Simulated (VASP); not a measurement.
Set up this calculation in VASP 6.6.1, as the native input.

```yaml
Task: dielectric tensor
Functional: PBE
Potentials_or_basis: VASP PAW PBE potentials, release 64 (C, Ca_sv)
Cutoff: 520 eV
k_mesh: 6 × 6 × 6
Occupations: gaussian, width 0.01 eV
Spin: no spin polarisation
Dipole_correction: no
Further_INCAR_settings: ALGO = Normal; EDIFF = 1e-08
```

The structure of Ca2C lies in POSCAR:

```
Ca2C
1.0
    0.0000000000      3.1285803954      3.1285803954
    3.1285803954      0.0000000000      3.1285803954
    3.1285803954      3.1285803954      0.0000000000
C Ca
1 2
Direct
    0.0000000000      0.0000000000      0.0000000000
    0.2500000000      0.2500000000      0.2500000000
    0.7500000000      0.7500000000      0.7500000000
```

One way to write it, as run:

INCAR

```
  PREC = Accurate
  ENCUT = 520
  EDIFF = 1E-8
  ISMEAR = 0
  SIGMA = 0.01
  LREAL = F
  LASPH = T
  NELM = 80
  ALGO = Normal
  ISIF = 2
  LWAVE = F
  LCHARG = F
  GGA = PE
  LEPSILON = T
```

KPOINTS

```
regular mesh
0
Gamma
  6 6 6
```

Potentials or basis: VASP PAW PBE potentials, release 64 (C, Ca_sv).

Run with:

```bash
$ cat potpaw_PBE.64/C/POTCAR potpaw_PBE.64/Ca_sv/POTCAR > POTCAR
$ mpirun -np 1 vasp_std > vasp.out
```

Results of the run:

```json
{"Band gap on the k mesh": "0.20 eV", "Electronic dielectric tensor (diagonal)": "22.18", "Born charges (mean of the diagonal)": "C -4.70; Ca +2.35 e"}
```

Caveat: the gap is small at this level, which inflates the dielectric constant; the structure was generated, so it needn't be the stable form of Ca2C; semilocal functionals underestimate gaps, and a narrow one can read as zero.

Wall time 6.4 min on 1 thread of Intel(R) Xeon(R) Platinum 8488C (Sapphire Rapids), on a shared host, peak memory 0.27 GiB.
